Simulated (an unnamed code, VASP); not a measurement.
TiH in VASP and in the unnamed code

```xyz
4
Lattice="2.9524 0.0000 0.0000 0.0000 2.9524 0.0000 0.0000 0.0000 4.5757" Properties=species:S:1:pos:R:3 pbc="T T T"
Ti    1.5019    0.0191    2.3100
Ti    2.9298    1.4355    0.0019
H     0.0433    0.0458    1.1371
H     0.0091    0.0173    3.4114
```

Alike in both runs: task single point; functional r2SCAN; k mesh 5 × 5 × 4; no spin polarisation.

```csv
,VASP,unnamed code
version,VASP 6.6.1,unnamed code
potentials or method,"VASP PAW PBE potentials, release 64 (Ti_sv, H), cutoff 520 eV","plane waves, PAW"
occupations,"fermi-dirac, width 0.1 eV",fermi-dirac
valence electrons in the cell,26,26
```

The unnamed code gave:

| Property | Result |
| --- | --- |
| pressure (GPa) | -0.7 |
| traceless stress, the component that is largest in VASP (GPa) | 0.86 |
| rms of the force components (eV/Å) | 0.313 |

Task: What did VASP give for the same quantities?

Result: Pressure (GPa): -0.3; traceless stress, the component that is largest in VASP (GPa): 0.87; rms of the force components (eV/Å): 0.315.

VASP's potentials were made for PBE, not for r2SCAN. Atom by atom the forces differ by 0.003 eV/Å (rms over components). The unnamed code's warnings: stress scf threshold loose.

The k mesh is coarse, so the values compare programs but aren't converged.
